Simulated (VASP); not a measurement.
# WSe2 in VASP: single point with PBEsol

Aim: the single point of WSe2 with PBEsol.

Everything below comes from runs of VASP 6.6.1. Logs are shortened: lines on timing, memory, paths and dates and some standing lists are left out, and cuts for length are marked.

## Step 1: The cell of the first run

The cell holds a slab with vacuum, 3 atoms: a = 3.270 Å, b = 3.270 Å, c = 25.548 Å, α = 90.00°, β = 90.00°, γ = 120.00°.

## Step 2: Single point, PBEsol

INCAR reads:

```
SYSTEM = WSe2
  PREC = Accurate
  ENCUT = 400
  EDIFF = 1E-6
  ISMEAR = 0
  SIGMA = 0.04
  LREAL = .FALSE.
  LASPH = .TRUE.
  NELM = 120
  ALGO = Normal
  ISIF = 2
  LWAVE = .FALSE.
  LCHARG = .FALSE.
  LDIPOL = .TRUE.
  IDIPOL = 3
  DIPOL = 0.5 0.5 0.606
  GGA = PS
  NBANDS = 20
  GGA_COMPAT = .FALSE.
  NELMDL = -8
```

KPOINTS reads:

```
Automatic mesh
0
G
  12 12 1
  0 0 0
```

POSCAR reads:

```
WSe2
1.0
    3.2702227998      0.0000000000      0.0000000000
   -1.6351113999      2.8320960206      0.0000000000
    0.0000000000      0.0000000000     25.5484903966
Se W
2 1
Direct
    0.3333333333      0.6666666667      0.5384411179
    0.3333333333      0.6666666667      0.6729536106
    0.6666666667      0.3333333333      0.6076513270
```

Potentials or basis: VASP PAW PBE potentials, release 64 (Se, W_sv).

The run is started by

```console
cat potpaw_PBE.64/Se/POTCAR potpaw_PBE.64/W_sv/POTCAR > POTCAR
mpirun -np 1 vasp_std > vasp.out
```

OUTCAR:

```text
SYSTEM = WSe2
   PREC = Accurate
   ENCUT = 400
   EDIFF = 1E-6
   ISMEAR = 0
   LREAL = .FALSE.
   LASPH = .TRUE.
   NELM = 120
   ISIF = 2
   GGA = PS
   NELMDL = -8

 ion  position               nearest neighbor table
   1  0.333  0.667  0.538-   3 2.59   3 2.59   3 2.59
   2  0.333  0.667  0.673-   3 2.52   3 2.52   3 2.52
   3  0.667  0.333  0.608-   2 2.52   2 2.52   2 2.52   1 2.59   1 2.59   1 2.59

  LATTYP: Found a hexagonal cell.
 ALAT       =     3.2702227998
 C/A-ratio  =     7.8124617069

  Lattice vectors:

 A1 = (   3.2702227998,   0.0000000000,   0.0000000000)
 A2 = (  -1.6351113999,   2.8320960206,   0.0000000000)
 A3 = (   0.0000000000,   0.0000000000,  25.5484903966)

Analysis of symmetry for initial positions (statically):
=====================================================================
 Subroutine PRICEL returns:
 Original cell was already a primitive cell.

 Routine SETGRP: Setting up the symmetry group for a
 hexagonal supercell.

 Subroutine GETGRP returns: Found  6 space group operations
 (whereof  6 operations were pure point group operations)
 out of a pool of 24 trial point group operations.

The static configuration has the point symmetry C_3v.

Analysis of symmetry for dynamics (positions and initial velocities):
=====================================================================
 Subroutine PRICEL returns:
 Original cell was already a primitive cell.

 Routine SETGRP: Setting up the symmetry group for a
 hexagonal supercell.

 Subroutine GETGRP returns: Found  6 space group operations
 (whereof  6 operations were pure point group operations)
 out of a pool of 24 trial point group operations.

The dynamic configuration has the point symmetry C_3v.

 Subroutine INISYM returns: Found  6 space group operations
 (whereof  6 operations are pure point group operations),
 and found     1 'primitive' translations

----------------------------------------------------------------------------------------

                                     Primitive cell

  volume of cell :     236.6195

  direct lattice vectors                    reciprocal lattice vectors
     3.270222800  0.000000000  0.000000000     0.305789563  0.176547686  0.000000000
    -1.635111400  2.832096021  0.000000000     0.000000000  0.353095373  0.000000000
     0.000000000  0.000000000 25.548490397     0.000000000  0.000000000  0.039141256

  length of vectors
     3.270222800  3.270222800 25.548490397     0.353095373  0.353095373  0.039141256

  position of ions in fractional coordinates (direct lattice)
     0.333333333  0.666666667  0.538441118
     0.333333333  0.666666667  0.672953611
     0.666666667  0.333333333  0.607651327

  ion indices of the primitive-cell ions
   primitive index   ion index
                 1           1
                 2           2
                 3           3

----------------------------------------------------------------------------------------

 KPOINTS: Automatic mesh

Automatic generation of k-mesh.
 Grid dimensions read from file:
 generate k-points for:   12   12    1

 Generating k-lattice:

  Cartesian coordinates                     Fractional coordinates (reciprocal lattice)
     0.025482464  0.014712307  0.000000000     0.083333333  0.000000000  0.000000000
     0.000000000  0.029424614  0.000000000     0.000000000  0.083333333  0.000000000
     0.000000000  0.000000000  0.039141256     0.000000000  0.000000000  1.000000000

  Length of vectors
     0.029424614  0.029424614  0.039141256

  Shift w.r.t. Gamma in fractional coordinates (k-lattice)
     0.000000000  0.000000000  0.000000000

 Subroutine IBZKPT returns following result:
 ===========================================

 Found     19 irreducible k-points:

 Following reciprocal coordinates:
            Coordinates               Weight
  0.000000  0.000000  0.000000      1.000000
  0.083333  0.000000  0.000000      6.000000
  0.166667 -0.000000  0.000000      6.000000
  0.250000  0.000000  0.000000      6.000000
  0.333333 -0.000000  0.000000      6.000000
  0.416667  0.000000  0.000000      6.000000
[... 11 lines left out ...]
  0.333333  0.250000  0.000000     12.000000
  0.333333  0.333333  0.000000      2.000000
   k-points           NKPTS =     19   k-points in BZ     NKDIM =     19   number of bands    NBANDS=     20
   number of dos      NEDOS =    301   number of ions     NIONS =      3
   total plane-waves  NPLWV =  96768
   dimension x,y,z NGX =    24 NGY =   24 NGZ =  168
   dimension x,y,z NGXF=    48 NGYF=   48 NGZF=  336
   ions per type =               2   1
   NGX,Y,Z   is equivalent  to a cutoff of  12.20, 12.20, 10.93 a.u.
   NGXF,Y,Z  is equivalent  to a cutoff of  24.40, 24.40, 21.86 a.u.
 SYSTEM =  WSe2
   PREC   = accura    normal or accurate (medium, high low for compatibility)
   ISTART =      0    job   : 0-new  1-cont  2-samecut
   ICHARG =      2    charge: 1-file 2-atom 10-const
   ISPIN  =      1    spin polarized calculation?
   LNONCOLLINEAR =      F non collinear calculations
   LSORBIT =      F    spin-orbit coupling
   LASPH  =      T    aspherical Exc in radial PAW
   ENCUT  =  400.0 eV  29.40 Ry    5.42 a.u.   5.33  5.33 41.66*2*pi/ulx,y,z
   NELM   =    120;   NELMIN=  2; NELMDL= -8     # of ELM steps
   EDIFF  = 0.1E-05   stopping-criterion for ELM
   LREAL  =      F    real-space projection
   EDIFFG = 0.1E-04   stopping-criterion for IOM
   NSW    =      0    number of steps for IOM
   IBRION =     -1    ionic relax: 0-MD 1-quasi-New 2-CG
   NFREE  =      0    steps in history (QN), initial steepest desc. (CG)
   ISIF   =      2    stress and relaxation
   ISYM   =      2    0-nonsym 1-usesym 2-fastsym
   POTIM  = 0.5000    time-step for ionic-motion
   TEBEG  =    0.0;   TEEND  =   0.0 temperature during run
   PSTRESS=    0.0 pullay stress
   NELECT =      26.0000    total number of electrons
   NUPDOWN=      -1.0000    fix difference up-down
   EMIN   =  10.00;   EMAX   =-10.00  energy-range for DOS
   EFERMI =   0.00;   METHOD = LEGACY
   ISMEAR =     0;   SIGMA  =   0.04  broadening in eV -4-tet -1-fermi 0-gaus
   EFERMI_NEDOS =   21; number of points for ismear=-14 and -15
   IALGO  =     38    algorithm
   IMIX   =      4    mixing-type and parameters
     AMIX     =   0.40;   BMIX     =  1.00
     AMIX_MAG =   1.60;   BMIX_MAG =  1.00
  volume/ion in A,a.u.               =      78.87       532.26
  Fermi-wavevector in a.u.,A,eV,Ry     =   0.784120  1.481772  8.365459  0.614844
  Thomas-Fermi vector in A             =   1.888187
   LORBIT       =      0    0 simple, 1 ext, 2 COOP (PROOUT), +10 PAW based schemes
   GGA     = PS    functional components
   LHFCALC =     F    Hartree Fock is set to
   AEXX    =    0.0000 exact exchange contribution
   IVDW    =     0    specifies the selected vdW correction
   LEPSILON=     F    determine dielectric tensor
   LRPA    =     F    only Hartree local field effects (RPA)
 non-spin polarized calculation
 Gauss-broadening in eV      SIGMA  =   0.04
  energy-cutoff  :      400.00
  volume of cell :      236.62
 maximum number of plane-waves:      4355
 NGX is ok and might be reduce to    24
   NGX = 11   NGY = 11   NGZ = 83

 dipolmoment           0.000000      0.000000     -0.001366 electrons x Angstroem

 number of electron      25.9999995 magnetization

 dipolmoment           0.000000      0.000000      0.003616 electrons x Angstroem

 Free energy of the ion-electron system (eV)
  ---------------------------------------------------
  ext. energy  EPLUGINS =         0.00000000
  ---------------------------------------------------
  free energy    TOTEN  =       -23.17030808 eV

  energy without entropy =      -23.17030808  energy(sigma->0) =      -23.17030808

 E-fermi :  -1.9117     XC(G=0):  -3.2026

 val. band max:       -2.2757939937   @ k =   0.3333   0.3333   0.0000
 cond. band min:      -0.7640823585   @ k =   0.1667   0.1667   0.0000
 fundamental gap:      1.5117116352
 Fermi energy:        -1.9117340682

 k-point     1 :       0.0000    0.0000    0.0000
  band No.  band energies     occupation
      1     -76.2796      2.00000
      2     -40.5279      2.00000
      3     -40.3652      2.00000
      4     -40.3652      2.00000
      5     -17.0480      2.00000
      6     -15.8808      2.00000
[... 12 lines left out ...]
     19       2.5109      0.00000
     20       2.8502      0.00000

 k-point     2 :       0.0833    0.0000    0.0000
  band No.  band energies     occupation
      1     -76.2789      2.00000
      2     -40.5249      2.00000
      3     -40.3818      2.00000
      4     -40.3691      2.00000
      5     -16.9418      2.00000
      6     -15.8228      2.00000
[... 12 lines left out ...]
     19       2.6567      0.00000
     20       3.0387      0.00000

 k-point     3 :       0.1667   -0.0000    0.0000
  band No.  band energies     occupation
      1     -76.2769      2.00000
      2     -40.5164      2.00000
      3     -40.4268      2.00000
      4     -40.3797      2.00000
      5     -16.6368      2.00000
      6     -15.6562      2.00000
[... 12 lines left out ...]
     19       3.0560      0.00000
     20       3.4615      0.00000

 k-point     4 :       0.2500    0.0000    0.0000
  band No.  band energies     occupation
      1     -76.2741      2.00000
      2     -40.5051      2.00000
      3     -40.4876      2.00000
      4     -40.3942      2.00000
      5     -16.1769      2.00000
      6     -15.4059      2.00000
[... 314 lines left out ...]
 k-point    18 :       0.3333    0.2500    0.0000
  band No.  band energies     occupation
      1     -76.2675      2.00000
      2     -40.5658      2.00000
      3     -40.4935      2.00000
      4     -40.4775      2.00000
      5     -14.8273      2.00000
      6     -14.6027      2.00000
[... 12 lines left out ...]
     19       4.7889      0.00000
     20       6.0956      0.00000

 k-point    19 :       0.3333    0.3333    0.0000
  band No.  band energies     occupation
      1     -76.2671      2.00000
      2     -40.5459      2.00000
      3     -40.5235      2.00000
      4     -40.4759      2.00000
      5     -14.7495      2.00000
      6     -14.5339      2.00000
[... 12 lines left out ...]
     19       4.2308      0.00000
     20       6.3399      0.00000

------------------------ aborting loop because EDIFF is reached ----------------------------------------

 vacuum level on the upper side and lower side of the slab       (xc-potential included)         0.025        -0.044

  FORCE on cell =-STRESS in cart. coord.  units (eV):
  Direction    XX          YY          ZZ          XY          YZ          ZX
  --------------------------------------------------------------------------------------
  -------------------------------------------------------------------------------------
  Total       -0.7637635     -0.7637635     -2.3938675      0.0000000      0.0000000      0.0000000
  in kB       -5.1715288     -5.1715288    -16.2091456      0.0000000      0.0000000      0.0000000
  external PRESSURE =      -8.8507344 kB  Pullay stress =       0.0000000 kB

 VOLUME and BASIS-vectors are now :
 -----------------------------------------------------------------------------
  energy-cutoff  :      400.00
  volume of cell :      236.62
      direct lattice vectors                 reciprocal lattice vectors
     3.270222800  0.000000000  0.000000000     0.305789563  0.176547686  0.000000000
    -1.635111400  2.832096021  0.000000000     0.000000000  0.353095373  0.000000000
     0.000000000  0.000000000 25.548490397     0.000000000  0.000000000  0.039141256

 POSITION                                       TOTAL-FORCE (eV/Angst)
 -----------------------------------------------------------------------------------
     -0.00000      1.88806     13.75636         0.000000     -0.000000      1.336996
     -0.00000      1.88806     17.19295         0.000000      0.000000     -0.000919
      1.63511      0.94403     15.52457        -0.000000     -0.000000     -1.336077
 -----------------------------------------------------------------------------------
    total drift:                               -0.000000      0.000000     -0.000033

  FREE ENERGIE OF THE ION-ELECTRON SYSTEM (eV)
  ---------------------------------------------------
  free  energy   TOTEN  =       -23.1703080820 eV

  energy  without entropy=      -23.1703080820  energy(sigma->0) =      -23.17030808

 vacuum level on the upper side and lower side of the slab         2.835         2.765
```

Wall time 1.7 min (1 thread of Intel Xeon 8481C, shared host); peak memory 0.32 GiB.

What came out:

- Free energy: -23.1703 eV
- Largest force: 1.337 eV/Å
- Band gap on the k mesh: 1.51 eV (least direct gap 1.79 eV)

Forces in eV/Å, atoms in the order of the input:
```
Se   0.000  0.000  1.337
Se   0.000  0.000 -0.001
W    0.000  0.000 -1.336
```

Caveat: the PAW data sets were made with another functional, which shifts forces and pressure a little; spin-orbit coupling is left out, which moves the levels of the heavy elements.
